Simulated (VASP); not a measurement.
Input of a VASP 6.6.1 run:

Contents of INCAR:

```
SYSTEM = AuI3
PREC = Accurate
ENCUT = 520
EDIFF = 1E-6
ISMEAR = 0
SIGMA = 0.05
LREAL = .False.
LASPH = .True.
NELM = 60
ALGO = Normal
ISIF = 2
LWAVE = .False.
LCHARG = .True.
GGA = PE
LELF = .True.
LVHAR = .True.
NBANDS = 24
```

File KPOINTS:

```
Automatic mesh
0
Gamma
  6 6 6
  0 0 0
```

The input POSCAR:

```
AuI3
1.0
    5.6929682935      0.0000000000      0.0000000000
    0.0000000000      5.6929682935      0.0000000000
    0.0000000000      0.0000000000      5.8637573423
Au I
1 3
Direct
    0.0000000000      0.0000000000      0.0000000000
    0.5000000000      0.0000000000      0.0000000000
    0.0000000000      0.0000000000      0.5000000000
    0.0000000000      0.5000000000      0.0000000000
```

Potentials or basis: VASP PAW PBE potentials, release 64 (Au, I).

The run is started by

```sh
$ cat potpaw_PBE.64/Au/POTCAR potpaw_PBE.64/I/POTCAR > POTCAR
$ mpirun -np 1 vasp_std > vasp.out
```

(1) Estimate the pressure.

(2) What does it give for the band gap on the k mesh?

Answers

(1) -0.8 GPa.

(2) zero (bands 16 and 17 overlap by 1.92 eV).

Caveat: spin-orbit coupling is left out, which moves the levels of the heavy elements.

Timing: the PBE single point behind this (4 atoms in its input) took 85 s of wall time on one MPI rank of Intel Xeon 6975P-C (Granite Rapids). The host was shared with other jobs.
